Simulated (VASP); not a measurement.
**Hf3Cu: single point with PBE**

Hf3Cu:

```
Hf Cu
1.0
     0.00000    3.37874    3.37874
     3.37874    0.00000    3.37874
     3.37874    3.37874    0.00000
Hf Cu
3 1
Direct
  0.50000 0.50000 0.50000
  0.25000 0.25000 0.25000
  0.75000 0.75000 0.75000
  0.00000 0.00000 0.00000
```

The cell was generated, and may not be a known phase.

* Program: VASP 6.6.1
* Task: single point
* Functional: PBE
* Potentials or basis: VASP PAW PBE potentials, release 64 (Hf_pv, Cu)
* Cutoff: 600 eV
* k mesh: 5 × 5 × 5
* Occupations: gaussian, width 0.2 eV
* Spin: no spin polarisation
* Dipole correction: no
* Further INCAR settings: ALGO = Normal; EDIFF = 1e-06; NBANDS = 28

* Pressure: 0.3 GPa
* Band gap on the k mesh: zero (an odd number of electrons rules out a gap without spin polarisation)

Levels at points of the mesh, in eV from the Fermi level:
```
           k point  band 17  band 18  band 19  band 20  band 21  band 22  band 23  band 24  band 25  band 26
(0.00, 0.00, 0.00)    -1.33    -1.33    -1.08    -1.08     0.40     0.40     0.40     4.14     4.60     4.60
```

It took 83 s on 1 thread of Intel(R) Xeon(R) Processor (Emerald Rapids) (shared host), peak memory 0.24 GiB.

Caveat: spin-orbit coupling is left out, which moves the levels of the heavy elements.
